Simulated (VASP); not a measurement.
The system is Si.

```
CELL_PARAMETERS angstrom
-3.31090 3.31090 3.31090
3.31090 -3.31090 3.31090
3.31090 3.31090 -3.31090
ATOMIC_POSITIONS crystal
Si 0.20600 0.20600 0.20600
Si 0.50000 0.00000 0.29400
Si 0.29400 0.50000 0.00000
Si 0.00000 0.29400 0.50000
Si 0.79400 0.79400 0.79400
Si 0.50000 0.00000 0.70600
Si 0.70600 0.50000 0.00000
Si 0.00000 0.70600 0.50000
```

Base run:

```yaml
Program: VASP 6.6.1
Functional: PBE
Potentials_or_basis: VASP PAW PBE potentials, release 64 (Si)
Cutoff: 500 eV
k_mesh: 6 × 6 × 6, shifted
Occupations: gaussian, width 0.1 eV
Spin: no spin polarisation
```

Its results: band gap on the k mesh zero (bands 16 and 17 overlap by 0.01 eV); pressure 0.9 GPa; largest force 0.159 eV/Å.

Question: After a change of settings the same cell gave: band gap on the k mesh 0.99 eV; pressure -0.7 GPa; largest force 0.125 eV/Å. Which change was it?
A. k mesh from 6 × 6 × 6, shifted to 4 × 4 × 4, shifted
B. k mesh from 6 × 6 × 6, shifted to 2 × 2 × 2, shifted
C. k mesh from 6 × 6 × 6, shifted to 4 × 4 × 4, through Γ; occupations from gaussian, width 0.1 eV to gaussian, width 0.01 eV

Answer: B.

Caveats: some runs use coarse meshes; semilocal functionals underestimate gaps, and a narrow one can read as zero (at least some runs); a shifted mesh leaves out Γ, where band edges can lie (at least some runs).

Run times: 7 timed runs behind this (PBE single point; inputs of 8 atoms) needed 8.7 to 31 s of wall time each (median 18 s), on one MPI rank of Intel Xeon 6975P-C (Granite Rapids). Launch command: `mpirun -np 1 vasp_std > vasp.out`. The hosts were shared, so the times are rough.
